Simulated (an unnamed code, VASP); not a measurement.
# One calculation of Mg3Cd2Te5, two programs

File INCAR:

```
SYSTEM = Mg3Cd2Te5
  ALGO = Normal
  EDIFF = 1E-6
  ENCUT = 520
  GGA = PE
  ISIF = 2
  ISMEAR = 0
  LASPH = .TRUE.
  LCHARG = .TRUE.
  LELF = .TRUE.
  LREAL = .FALSE.
  LVHAR = .TRUE.
  LWAVE = .FALSE.
  NBANDS = 41
  NELM = 60
  PREC = Accurate
  SIGMA = 0.1
```

The input KPOINTS:

```
k-points
0
G
  6 6 6
  0 0 0
```

POSCAR

```
Mg3Cd2Te5
1.0
   -2.1260954800      2.1260954800     15.0337653200
    2.1260954800     -2.1260954800     15.0337653200
    2.1260954800      2.1260954800    -15.0337653200
Mg Cd Te
3 2 5
Direct
    0.1000000000      0.1000000000      0.0000000000
    0.5000000000      0.5000000000      0.0000000000
    0.9000000000      0.9000000000      0.0000000000
    0.7000000000      0.7000000000      0.0000000000
    0.3000000000      0.3000000000      0.0000000000
    0.0500000000      0.5500000000      0.5000000000
    0.4500000000      0.9500000000      0.5000000000
    0.8500000000      0.3500000000      0.5000000000
    0.2500000000      0.7500000000      0.5000000000
    0.6500000000      0.1500000000      0.5000000000
```

Input for the unnamed code:

```yaml
crystal:
  lattice:
    - [-2.12609548, 2.12609548, 15.03376532]
    - [2.12609548, -2.12609548, 15.03376532]
    - [2.12609548, 2.12609548, -15.03376532]
  atoms:
    - { symbol: Mg, position: [0.1, 0.1, 0.0] }
    - { symbol: Mg, position: [0.5, 0.5, 0.0] }
    - { symbol: Mg, position: [0.9, 0.9, 0.0] }
    - { symbol: Cd, position: [0.7, 0.7, 0.0] }
    - { symbol: Cd, position: [0.3, 0.3, 0.0] }
    - { symbol: Te, position: [0.05, 0.55, 0.5] }
    - { symbol: Te, position: [0.45, 0.95, 0.5] }
    - { symbol: Te, position: [0.85, 0.35, 0.5] }
    - { symbol: Te, position: [0.25, 0.75, 0.5] }
    - { symbol: Te, position: [0.65, 0.15, 0.5] }
basis:
  ecutwfc: 420
kpoints:
  mp_grid: { grid: [6, 6, 6] }
hamiltonian:
  xc: pbe
scf:
  occupations: { method: gaussian, width: 0.1 }
  lower_state_search: "off"
output:
  forces: true
  stress: true
  eigenvalues: true
```

Alike in both runs: task single point; functional PBE; k mesh 6 × 6 × 6; occupations gaussian, width 0.1 eV; no spin polarisation.

|  | VASP | unnamed code |
| --- | --- | --- |
| version | VASP 6.6.1 | unnamed code |
| potentials or method | VASP PAW PBE potentials, release 64 (Mg, Cd, Te) | scalar-relativistic, plane waves, PAW |
| plane-wave cutoff (eV) | 520 | 420 |
| valence electrons in the cell | 60 | 150 |

The unnamed code gave:

| Quantity | Value |
| --- | --- |
| gap on the k mesh at the Fermi level (eV) | 2.10 |
| least direct gap on the mesh (eV) | 2.20 |
| pressure (GPa) | 15.9 |
| traceless stress, the component that is largest in VASP (GPa) | -0.06 |
| rms of the force components (eV/Å) | 0.205 |

What did VASP give for the same quantities?

gap on the k mesh at the Fermi level (eV): 2.08; least direct gap on the mesh (eV): 2.18; pressure (GPa): 16.1; traceless stress, the component that is largest in VASP (GPa): -0.06; rms of the force components (eV/Å): 0.213.

Atom by atom the forces differ by 0.008 eV/Å (rms over components). With one functional, cell and mesh, what is left measures potentials, basis and numerics. VASP's potentials hold 60 valence electrons a cell and the unnamed code's 150, so a difference there can come from the potentials and not from the codes.

Spin-orbit coupling is off throughout.

Run times:

|  | unnamed code | VASP |
| --- | --- | --- |
| wall time | 18 s | not given |
| run on | 4 threads | 1 core |
| processor | Intel Xeon at 2.7 GHz | Intel Xeon 6975P-C (Granite Rapids) |
| launch command | `dft run input.yaml --threads 4 --pin off --max-ram 8192MiB --backend cpu --events-out ev --progress --plain --runs-dir out` | `mpirun -np 1 vasp_std > vasp.out` |

Each time is that of a single run on a shared host, so it is rough. A run may also have computed things that aren't shown. The unnamed code was a development build. These times show the scale of the cost.
